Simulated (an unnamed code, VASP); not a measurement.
## Two plane-wave programs on Te

Contents of INCAR:

```
PREC = Accurate
ENCUT = 600
EDIFF = 1E-6
ISMEAR = 0
SIGMA = 0.1
LREAL = False
LASPH = True
NELM = 100
ALGO = Normal
ISIF = 3
LWAVE = False
LCHARG = False
GGA = PE
IBRION = 2
NSW = 90
EDIFFG = -0.04
```

File KPOINTS:

```
regular mesh
0
Gamma
  4 4 4
```

File POSCAR:

```
Te
1.0
   -3.3227750900      3.3227750900      3.0957521700
    3.3227750900     -3.3227750900      3.0957521700
    3.3227750900      3.3227750900     -3.0957521700
Te
4
Direct
    0.8750000000      0.6250000000      0.2500000000
    0.3750000000      0.6250000000      0.7500000000
    0.3750000000      0.6250000000      0.2500000000
    0.3750000000      0.1250000000      0.7500000000
```

Input for the unnamed code:

```yaml
crystal:
  lattice:
    - [-3.32277509, 3.32277509, 3.09575217]
    - [3.32277509, -3.32277509, 3.09575217]
    - [3.32277509, 3.32277509, -3.09575217]
  atoms:
    - { symbol: Te, position: [0.875, 0.625, 0.25] }
    - { symbol: Te, position: [0.375, 0.625, 0.75] }
    - { symbol: Te, position: [0.375, 0.625, 0.25] }
    - { symbol: Te, position: [0.375, 0.125, 0.75] }
basis:
  ecutwfc: 420
kpoints:
  mp_grid: { grid: [4, 4, 4] }
hamiltonian:
  xc: pbe
scf:
  occupations: { method: gaussian, width: 0.1 }
  lower_state_search: "off"
output:
  forces: true
  stress: true
  eigenvalues: true
relax:
  adjacent_minimum: "off"
  f_tol: 0.04
  max_steps: 70
  cell: { stress_tol: 0.4 }
```

Alike in both runs: task relaxation of cell and atoms; functional PBE; k mesh 4 × 4 × 4; occupations gaussian, width 0.1 eV; no spin polarisation.

```csv
,VASP,unnamed code
version,VASP 6.6.1,unnamed code
potentials or method,"VASP PAW PBE potentials, release 64 (Te), cutoff 600 eV","scalar-relativistic, plane waves, PAW"
valence electrons in the cell,24,64
```

The unnamed code gave:

```
gap on the k mesh at the Fermi level, each at its own relaxed structure (eV) : none
relaxed volume (Å³/atom)                                                     : 44.74
relaxed length of the cell vector where the two differ most in proportion (Å)              : 6.169
```

What did VASP give for the same quantities?

gap on the k mesh at the Fermi level, each at its own relaxed structure (eV): none; relaxed volume (Å³/atom): 44.94; relaxed length of the cell vector where the two differ most in proportion (Å): 6.181.

A gap of «none» marks a metal or a gap that the smearing closes. VASP's potentials hold 24 valence electrons a cell and the unnamed code's 64, so a difference there can come from the potentials and not from the codes.

Neither program's run includes spin-orbit coupling. Noted on VASP's run: the volume moved by over 15 %.

How long it took:

|  | unnamed code | VASP |
| --- | --- | --- |
| wall time | 96 s | not given |
| run on | 1 thread | 1 core |
| processor | Arm Neoverse N1 | Intel Xeon 8259CL |
| launch command | `dft run input.yaml --threads 1 --pin off --max-ram 2560MiB --backend cpu --events-out ev --progress --plain --runs-dir out` | `mpirun -np 1 vasp_std > vasp.out` |

Each run was timed once on a shared host, so it is rough. The unnamed code's time covers its whole relaxation, of 11 steps. The unnamed code was a development build. These times show the scale of the cost.
